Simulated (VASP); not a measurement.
# Pt in VASP: single point with PBEsol

Aim: the single point of Pt with PBEsol.

All numbers are computed with VASP 6.6.1; they aren't measurements. Logs are shortened: lines on timing, memory, paths and dates and some standing lists are left out, and cuts for length are marked.

## Step 1: The cell of the first run

The cell holds a slab with vacuum, 7 atoms: a = 2.770 Å, b = 2.770 Å, c = 29.571 Å, α = 90.00°, β = 90.00°, γ = 60.00°.

## Step 2: Single point, PBEsol

File INCAR:

```
PREC = Accurate ; ENCUT = 520
EDIFF = 1E-6 ; ISMEAR = 1
SIGMA = 0.1 ; LREAL = F
LASPH = T ; NELM = 60
ALGO = Normal ; ISIF = 2
LWAVE = F ; LCHARG = F
LDIPOL = T ; IDIPOL = 3
DIPOL = 0.5 0.5 0.500 ; GGA = PS
NBANDS = 44
```

File KPOINTS:

```
regular mesh
0
Gamma
  22 22 1
```

File POSCAR:

```
Pt
1.0
    2.7701466030      0.0000000000      0.0000000000
    1.3850733010      2.3990173300      0.0000000000
    0.0000000000      0.0000000000     29.5708913780
Pt
7
Direct
    0.0000000000      0.0000000000      0.2705363155
    0.3333333333      0.3333333333      0.3470242103
    0.6666666667      0.6666666667      0.4235121052
    0.0000000000      0.0000000000      0.5000000000
    0.3333333333      0.3333333333      0.5764878948
    0.6666666667      0.6666666667      0.6529757897
    0.0000000000      0.0000000000      0.7294636845
```

Potentials or basis: VASP PAW PBE potentials, release 64 (Pt).

Launch:

```console
> cat potpaw_PBE.64/Pt/POTCAR > POTCAR
> mpirun -np 1 vasp_std > vasp.out
```

OUTCAR:

```text
PREC = Accurate
   ENCUT = 520
   EDIFF = 1E-6
   ISMEAR = 1
   LREAL = F
   LASPH = T
   NELM = 60
   ISIF = 2
   GGA = PS

 ion  position               nearest neighbor table
   1  0.000  0.000  0.271-   2 2.77   2 2.77   2 2.77
   2  0.333  0.333  0.347-   1 2.77   1 2.77   1 2.77   3 2.77   3 2.77   3 2.77
   3  0.667  0.667  0.424-   4 2.77   4 2.77   4 2.77   2 2.77   2 2.77   2 2.77
   4  0.000  0.000  0.500-   3 2.77   5 2.77   3 2.77   5 2.77   3 2.77   5 2.77
   5  0.333  0.333  0.576-   4 2.77   4 2.77   4 2.77   6 2.77   6 2.77   6 2.77
   6  0.667  0.667  0.653-   7 2.77   7 2.77   7 2.77   5 2.77   5 2.77   5 2.77
   7  0.000  0.000  0.729-   6 2.77   6 2.77   6 2.77

  LATTYP: Found a hexagonal cell.
 ALAT       =     2.7701466024
 C/A-ratio  =    10.6748470830

  Lattice vectors:

 A1 = (  -1.3850733010,  -2.3990173300,   0.0000000000)
 A2 = (   2.7701466030,   0.0000000000,   0.0000000000)
 A3 = (   0.0000000000,   0.0000000000,  29.5708913780)

Analysis of symmetry for initial positions (statically):
=====================================================================
 Subroutine PRICEL returns:
 Original cell was already a primitive cell.

 Routine SETGRP: Setting up the symmetry group for a
 hexagonal supercell.

 Subroutine GETGRP returns: Found 12 space group operations
 (whereof 12 operations were pure point group operations)
 out of a pool of 24 trial point group operations.

The static configuration has the point symmetry D_3d.

Analysis of symmetry for dynamics (positions and initial velocities):
=====================================================================
 Subroutine PRICEL returns:
 Original cell was already a primitive cell.

 Routine SETGRP: Setting up the symmetry group for a
 hexagonal supercell.

 Subroutine GETGRP returns: Found 12 space group operations
 (whereof 12 operations were pure point group operations)
 out of a pool of 24 trial point group operations.

The dynamic configuration has the point symmetry D_3d.

 Subroutine INISYM returns: Found 12 space group operations
 (whereof 12 operations are pure point group operations),
 and found     1 'primitive' translations

----------------------------------------------------------------------------------------

                                     Primitive cell

  volume of cell :     196.5172

[... 109 lines left out ...]
   NELECT =      70.0000    total number of electrons
   NUPDOWN=      -1.0000    fix difference up-down
   EMIN   =  10.00;   EMAX   =-10.00  energy-range for DOS
   EFERMI =   0.00;   METHOD = LEGACY
   ISMEAR =     1;   SIGMA  =   0.10  broadening in eV -4-tet -1-fermi 0-gaus
   EFERMI_NEDOS =   21; number of points for ismear=-14 and -15
   IALGO  =     38    algorithm
   IMIX   =      4    mixing-type and parameters
     AMIX     =   0.40;   BMIX     =  1.00
     AMIX_MAG =   1.60;   BMIX_MAG =  1.00
  volume/ion in A,a.u.               =      28.07       189.45
  Fermi-wavevector in a.u.,A,eV,Ry     =   1.160488  2.193004 18.323407  1.346732
  Thomas-Fermi vector in A             =   2.297070
   LORBIT       =      0    0 simple, 1 ext, 2 COOP (PROOUT), +10 PAW based schemes
   GGA     = PS    functional components
   LHFCALC =     F    Hartree Fock is set to
   AEXX    =    0.0000 exact exchange contribution
   IVDW    =     0    specifies the selected vdW correction
   LEPSILON=     F    determine dielectric tensor
   LRPA    =     F    only Hartree local field effects (RPA)
 non-spin polarized calculation
 Methfessel and Paxton  Order N= 1 SIGMA  =   0.10
  energy-cutoff  :      520.00
  volume of cell :      196.52
 maximum number of plane-waves:      5325
 NGX is ok and might be reduce to    24

 dipolmoment           0.000000      0.000000      0.000000 electrons x Angstroem

 number of electron      70.0000005 magnetization

 dipolmoment           0.000000      0.000000     -0.000000 electrons x Angstroem

 Free energy of the ion-electron system (eV)
  ---------------------------------------------------
  ext. energy  EPLUGINS =         0.00000000
  ---------------------------------------------------
  free energy    TOTEN  =       -47.22202592 eV

  energy without entropy =      -47.22252405  energy(sigma->0) =      -47.22219196

 E-fermi :   3.2353     XC(G=0):  -7.9289

 val. band max:        3.2347338904   @ k =   0.3636  -0.0000   0.0000
 cond. band min:       3.2367752079   @ k =  -0.4545   0.2273   0.0000
 fundamental gap:      0.0020413174
 Fermi energy:         3.2352656170

 k-point     1 :       0.0000    0.0000    0.0000
  band No.  band energies     occupation
      1      -6.8940      2.00000
      2      -6.3148      2.00000
      3      -5.5135      2.00000
      4      -4.7191      2.00000
      5      -4.2462      2.00000
      6      -3.9388      2.00000
[... 1117 lines left out ...]
     43       7.1407      0.00000
     44       9.4615      0.00000

 [... further k-points ...]

------------------------ aborting loop because EDIFF is reached ----------------------------------------

 vacuum level on the upper side and lower side of the slab       (xc-potential included)        -0.265        -0.265

  FORCE on cell =-STRESS in cart. coord.  units (eV):
  Direction    XX          YY          ZZ          XY          YZ          ZX
  --------------------------------------------------------------------------------------
  -------------------------------------------------------------------------------------
  Total       -4.8273177     -4.8273177     -0.6735457      0.0000000      0.0000000      0.0000000
  in kB      -39.3564494    -39.3564494     -5.4913245      0.0000000      0.0000000      0.0000000
  external PRESSURE =     -28.0680744 kB  Pullay stress =       0.0000000 kB

 VOLUME and BASIS-vectors are now :
 -----------------------------------------------------------------------------
  energy-cutoff  :      520.00
  volume of cell :      196.52
      direct lattice vectors                 reciprocal lattice vectors
     2.770146603  0.000000000  0.000000000     0.360991725 -0.208418669  0.000000000
     1.385073301  2.399017330  0.000000000     0.000000000  0.416837339  0.000000000
     0.000000000  0.000000000 29.570891378     0.000000000  0.000000000  0.033817039

 POSITION                                       TOTAL-FORCE (eV/Angst)
 -----------------------------------------------------------------------------------
      0.00000      0.00000      8.00000         0.000000      0.000000     -0.077954
      1.38507      0.79967     10.26182        -0.000000     -0.000000      0.192411
      2.77015      1.59934     12.52363         0.000000      0.000000     -0.020532
      0.00000      0.00000     14.78545        -0.000000     -0.000000      0.000000
      1.38507      0.79967     17.04726        -0.000000     -0.000000      0.020532
      2.77015      1.59934     19.30908         0.000000      0.000000     -0.192411
      0.00000      0.00000     21.57089        -0.000000      0.000000      0.077954
 -----------------------------------------------------------------------------------
    total drift:                                0.000000     -0.000000     -0.000000

  FREE ENERGIE OF THE ION-ELECTRON SYSTEM (eV)
  ---------------------------------------------------
  free  energy   TOTEN  =       -47.2220259151 eV

  energy  without entropy=      -47.2225240502  energy(sigma->0) =      -47.22219196

 vacuum level on the upper side and lower side of the slab         8.817         8.817
```

It took 10 min on 1 thread of Intel Xeon 6975P-C (Granite Rapids), shared host; peak memory 0.57 GiB.

What came out:

```yaml
Free_energy: -47.2220 eV
Largest_force: 0.192 eV/Å
Band_gap_on_the_k_mesh: zero (bands 35 and 36 overlap by 1.63 eV)
```

Forces in eV/Å, atoms in the order of the input:
```
Pt   0.000  0.000 -0.078
Pt   0.000  0.000  0.192
Pt   0.000  0.000 -0.021
Pt   0.000  0.000  0.000
Pt   0.000  0.000  0.021
Pt   0.000  0.000 -0.192
Pt   0.000  0.000  0.078
```

Caveat: the PAW data sets were made with another functional, which shifts forces and pressure a little; spin-orbit coupling is left out, which moves the levels of the heavy elements.
